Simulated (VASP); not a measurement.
Wanted: the native input for a VASP 6.6.1 run.

```yaml
Task: single point
Functional: PBE
Potentials_or_basis: VASP PAW PBE potentials, release 64 (Si, Ge_d)
Cutoff: 520 eV
k_mesh: 6 × 6 × 2
Occupations: gaussian, width 0.1 eV
Spin: no spin polarisation
Dipole_correction: no
Further_INCAR_settings: ALGO = Normal; EDIFF = 1e-06; NBANDS = 33
```

The structure of Si2Ge3 lies in POSCAR:

```
Si2Ge3
1.0
    3.4177661631      0.0000000000      0.0000000000
    0.0000000000      3.4177661631      0.0000000000
    0.0000000000      0.0000000000      8.0840781816
Si Ge
2 3
Direct
    0.0000000000      0.0000000000      0.6471745125
    0.0000000000      0.0000000000      0.3528254875
    0.5000000000      0.5000000000      0.2308021264
    0.5000000000      0.5000000000      0.7691978736
    0.0000000000      0.0000000000      0.0000000000
```

The cell was generated, and may not be a known phase.

The input as run:

INCAR

```
SYSTEM = Si2Ge3
PREC = Accurate ; ENCUT = 520
EDIFF = 1E-6 ; ISMEAR = 0
SIGMA = 0.1 ; LREAL = .FALSE.
LASPH = .TRUE. ; NELM = 80
ALGO = Normal ; ISIF = 2
LWAVE = .FALSE. ; LCHARG = .TRUE.
GGA = PE ; LELF = .TRUE.
LVHAR = .TRUE. ; NBANDS = 33
```

KPOINTS

```
regular mesh
0
G
  6 6 2
  0 0 0
```

Potentials or basis: VASP PAW PBE potentials, release 64 (Si, Ge_d).

The run is started by

```console
$ cat potpaw_PBE.64/Si/POTCAR potpaw_PBE.64/Ge_d/POTCAR > POTCAR
$ mpirun -np 1 vasp_std > vasp.out
```

Results of the run:

```json
{
 "Pressure": "0.2 GPa",
 "Largest force": "0.008 eV/Å",
 "Band gap on the k mesh": "zero (bands 25 and 26 overlap by 4.65 eV)"
}
```

Caveat: the k points lie up to 0.39 Å⁻¹ apart, too coarse for converged energies and pressures of a metal.

Run time: 2.7 min on 1 thread of AMD EPYC 7571, with other jobs on the host, peak memory 0.19 GiB.
